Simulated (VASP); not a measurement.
# InP (F-43m) in VASP: single point with PBE

Aim: the single point of InP with PBE.

Everything below comes from runs of VASP 6.6.1. Logs are shortened: lines on timing, memory, paths and dates and some standing lists are left out, and cuts for length are marked.

## (1) The cell of the first run

The structure is cubic, space group F-43m (No. 216). Conventional cell: a = 6.023 Å, b = 6.023 Å, c = 6.023 Å, α = 90.00°, β = 90.00°, γ = 90.00°. Within 3.4 Å of In (site symmetry -43m) lie 4 P at 2.61 Å. P (site symmetry -43m) has 4 In at 2.61 Å within 3.4 Å.

## (2) Single point, PBE

Contents of INCAR:

```
ALGO = Normal
EDIFF = 1E-6
ENCUT = 500
GGA = PE
GGA_COMPAT = F
ISIF = 2
ISMEAR = 0
LASPH = T
LCHARG = T
LELF = T
LREAL = F
LVHAR = T
LWAVE = F
NBANDS = 16
NELM = 120
PREC = Accurate
SIGMA = 0.02
```

Contents of KPOINTS:

```
k-points
0
Gamma
  10 10 10
```

Contents of POSCAR:

```
InP
1.0
    0.0000000000      3.0112676421      3.0112676421
    3.0112676421      0.0000000000      3.0112676421
    3.0112676421      3.0112676421      0.0000000000
In P
1 1
Direct
    0.0000000000      0.0000000000      0.0000000000
    0.2500000000      0.2500000000      0.2500000000
```

Potentials or basis: VASP PAW PBE potentials, release 64 (In_d, P).

On the command line:

```sh
cat potpaw_PBE.64/In_d/POTCAR potpaw_PBE.64/P/POTCAR > POTCAR
mpirun -np 1 vasp_std > vasp.out
```

OUTCAR:

```text
EDIFF = 1E-6
   ENCUT = 500
   GGA = PE
   ISIF = 2
   ISMEAR = 0
   LASPH = T
   LREAL = F
   NELM = 120
   PREC = Accurate

 ion  position               nearest neighbor table
   1  0.000  0.000  0.000-   2 2.61   2 2.61   2 2.61   2 2.61
   2  0.250  0.250  0.250-   1 2.61   1 2.61   1 2.61   1 2.61

  LATTYP: Found a face centered cubic cell.
 ALAT       =     6.0225352842

  Lattice vectors:

 A1 = (   0.0000000000,   3.0112676421,   3.0112676421)
 A2 = (   3.0112676421,   0.0000000000,   3.0112676421)
 A3 = (   3.0112676421,   3.0112676421,   0.0000000000)

Analysis of symmetry for initial positions (statically):
=====================================================================
 Subroutine PRICEL returns:
 Original cell was already a primitive cell.

 Routine SETGRP: Setting up the symmetry group for a
 face centered cubic supercell.

 Subroutine GETGRP returns: Found 24 space group operations
 (whereof 24 operations were pure point group operations)
 out of a pool of 48 trial point group operations.

The static configuration has the point symmetry T_d .

Analysis of symmetry for dynamics (positions and initial velocities):
=====================================================================
 Subroutine PRICEL returns:
 Original cell was already a primitive cell.

 Routine SETGRP: Setting up the symmetry group for a
 face centered cubic supercell.

 Subroutine GETGRP returns: Found 24 space group operations
 (whereof 24 operations were pure point group operations)
 out of a pool of 48 trial point group operations.

The dynamic configuration has the point symmetry T_d .

 Subroutine INISYM returns: Found 24 space group operations
 (whereof 24 operations are pure point group operations),
 and found     1 'primitive' translations

----------------------------------------------------------------------------------------

                                     Primitive cell

  volume of cell :      54.6107

  direct lattice vectors                    reciprocal lattice vectors
     0.000000000  3.011267642  3.011267642    -0.166043029  0.166043029  0.166043029
     3.011267642  0.000000000  3.011267642     0.166043029 -0.166043029  0.166043029
     3.011267642  3.011267642  0.000000000     0.166043029  0.166043029 -0.166043029

  length of vectors
     4.258575539  4.258575539  4.258575539     0.287594962  0.287594962  0.287594962

  position of ions in fractional coordinates (direct lattice)
     0.000000000  0.000000000  0.000000000
[... 77 lines left out ...]
   NELM   =    120;   NELMIN=  2; NELMDL= -5     # of ELM steps
   EDIFF  = 0.1E-05   stopping-criterion for ELM
   LREAL  =      F    real-space projection
   EDIFFG = 0.1E-04   stopping-criterion for IOM
   NSW    =      0    number of steps for IOM
   IBRION =     -1    ionic relax: 0-MD 1-quasi-New 2-CG
   NFREE  =      0    steps in history (QN), initial steepest desc. (CG)
   ISIF   =      2    stress and relaxation
   ISYM   =      2    0-nonsym 1-usesym 2-fastsym
   POTIM  = 0.5000    time-step for ionic-motion
   TEBEG  =    0.0;   TEEND  =   0.0 temperature during run
   PSTRESS=    0.0 pullay stress
   NELECT =      18.0000    total number of electrons
   NUPDOWN=      -1.0000    fix difference up-down
   EMIN   =  10.00;   EMAX   =-10.00  energy-range for DOS
   EFERMI =   0.00;   METHOD = LEGACY
   ISMEAR =     0;   SIGMA  =   0.02  broadening in eV -4-tet -1-fermi 0-gaus
   EFERMI_NEDOS =   21; number of points for ismear=-14 and -15
   IALGO  =     38    algorithm
   IMIX   =      4    mixing-type and parameters
     AMIX     =   0.40;   BMIX     =  1.00
     AMIX_MAG =   1.60;   BMIX_MAG =  1.00
  volume/ion in A,a.u.               =      27.31       184.27
  Fermi-wavevector in a.u.,A,eV,Ry     =   1.130853  2.137003 17.399531  1.278829
  Thomas-Fermi vector in A             =   2.267551
   LORBIT       =      0    0 simple, 1 ext, 2 COOP (PROOUT), +10 PAW based schemes
   GGA     = PE    functional components
   LHFCALC =     F    Hartree Fock is set to
   AEXX    =    0.0000 exact exchange contribution
   IVDW    =     0    specifies the selected vdW correction
   LEPSILON=     F    determine dielectric tensor
   LRPA    =     F    only Hartree local field effects (RPA)
 non-spin polarized calculation
 Gauss-broadening in eV      SIGMA  =   0.02
  energy-cutoff  :      500.00
  volume of cell :       54.61
 maximum number of plane-waves:      1411
   NGX = 15   NGY = 15   NGZ = 15

 number of electron      17.9999993 magnetization

 Free energy of the ion-electron system (eV)
  ---------------------------------------------------
  ext. energy  EPLUGINS =         0.00000000
  ---------------------------------------------------
  free energy    TOTEN  =        -8.39848821 eV

  energy without entropy =       -8.39848821  energy(sigma->0) =       -8.39848821

 E-fermi :   4.4363     XC(G=0):  -8.9266

 val. band max:        4.3362145677   @ k =   0.0000   0.0000   0.0000
 cond. band min:       4.6033522265   @ k =   0.0000   0.0000   0.0000
 fundamental gap:      0.2671376588
 Fermi energy:         4.4362664206

 k-point     1 :       0.0000    0.0000    0.0000
  band No.  band energies     occupation
      1      -9.7113      2.00000
      2      -9.7113      2.00000
      3      -9.7113      2.00000
      4      -9.5960      2.00000
      5      -9.5960      2.00000
      6      -6.6541      2.00000
[... 433 lines left out ...]
      3      -9.6514      2.00000
      4      -9.6207      2.00000
      5      -9.5761      2.00000
      6      -5.2039      2.00000
[... 8 lines left out ...]
     15      14.8126      0.00000
     16      16.5658      0.00000

 [... further k-points ...]

------------------------ aborting loop because EDIFF is reached ----------------------------------------

  FORCE on cell =-STRESS in cart. coord.  units (eV):
  Direction    XX          YY          ZZ          XY          YZ          ZX
  --------------------------------------------------------------------------------------
  -------------------------------------------------------------------------------------
  Total       -0.6086555     -0.6086555     -0.6086555     -0.0000000      0.0000000      0.0000000
  in kB      -17.8568180    -17.8568180    -17.8568180     -0.0000000      0.0000000      0.0000000
  external PRESSURE =     -17.8568180 kB  Pullay stress =       0.0000000 kB

 VOLUME and BASIS-vectors are now :
 -----------------------------------------------------------------------------
  energy-cutoff  :      500.00
  volume of cell :       54.61
      direct lattice vectors                 reciprocal lattice vectors
     0.000000000  3.011267642  3.011267642    -0.166043029  0.166043029  0.166043029
     3.011267642  0.000000000  3.011267642     0.166043029 -0.166043029  0.166043029
     3.011267642  3.011267642  0.000000000     0.166043029  0.166043029 -0.166043029

 POSITION                                       TOTAL-FORCE (eV/Angst)
 -----------------------------------------------------------------------------------
      0.00000      0.00000      0.00000        -0.000000     -0.000000     -0.000000
      1.50563      1.50563      1.50563         0.000000      0.000000      0.000000
 -----------------------------------------------------------------------------------
    total drift:                               -0.000000     -0.000000     -0.000000

  FREE ENERGIE OF THE ION-ELECTRON SYSTEM (eV)
  ---------------------------------------------------
  free  energy   TOTEN  =        -8.3984882096 eV

  energy  without entropy=       -8.3984882096  energy(sigma->0) =       -8.39848821
```

OSZICAR:

```text
N       E                     dE             d eps       ncg     rms          rms(c)
DAV:   1     0.111087500870E+03    0.11109E+03   -0.81582E+03  1512   0.120E+03
DAV:   2    -0.118613679372E+01   -0.11227E+03   -0.10748E+03  1648   0.290E+02
DAV:   3    -0.858174104995E+01   -0.73956E+01   -0.73570E+01  1960   0.740E+01
DAV:   4    -0.877733153819E+01   -0.19559E+00   -0.19552E+00  1888   0.132E+01
DAV:   5    -0.878753163899E+01   -0.10200E-01   -0.10200E-01  2312   0.259E+00    0.501E+00
DAV:   6    -0.841776227985E+01    0.36977E+00   -0.61982E-01  2384   0.118E+01    0.300E+00
DAV:   7    -0.839681598490E+01    0.20946E-01   -0.13776E-01  2168   0.267E+00    0.118E+00
DAV:   8    -0.839759317264E+01   -0.77719E-03   -0.12721E-02  1856   0.129E+00    0.239E-01
DAV:   9    -0.839827146304E+01   -0.67829E-03   -0.13091E-03  1888   0.404E-01    0.141E-01
DAV:  10    -0.839840735233E+01   -0.13589E-03   -0.18847E-04  2224   0.137E-01    0.869E-02
DAV:  11    -0.839848847660E+01   -0.81124E-04   -0.11768E-04  1800   0.813E-02    0.358E-02
DAV:  12    -0.839848820960E+01    0.26700E-06   -0.67132E-06  1872   0.270E-02
   1 F= -.83984882E+01 E0= -.83984882E+01  d E =-.458049E-15
```

stdout:

```text
POSCAR found type information on POSCAR InP
 POSCAR found :  2 types and       2 ions
 scaLAPACK will be used
 LDA part: xc-table for (Slater+PW92), standard interpolation
 POSCAR, INCAR and KPOINTS ok, starting setup
 FFT: planning ... GRIDC
 FFT: planning ... GRID_SOFT
 FFT: planning ... GRID
 WAVECAR not read
 entering main loop
```

Run time: 40 s. Hardware: 1 thread of Intel Xeon (Emerald Rapids), shared host; peak memory 0.19 GiB.

What came out:

```yaml
Free_energy: -8.3985 eV
Pressure: -1.8 GPa
Band_gap_on_the_k_mesh: 0.27 eV
```

Caveat: semilocal functionals underestimate gaps, and a narrow one can read as zero; spin-orbit coupling is left out, which moves the levels of the heavy elements.
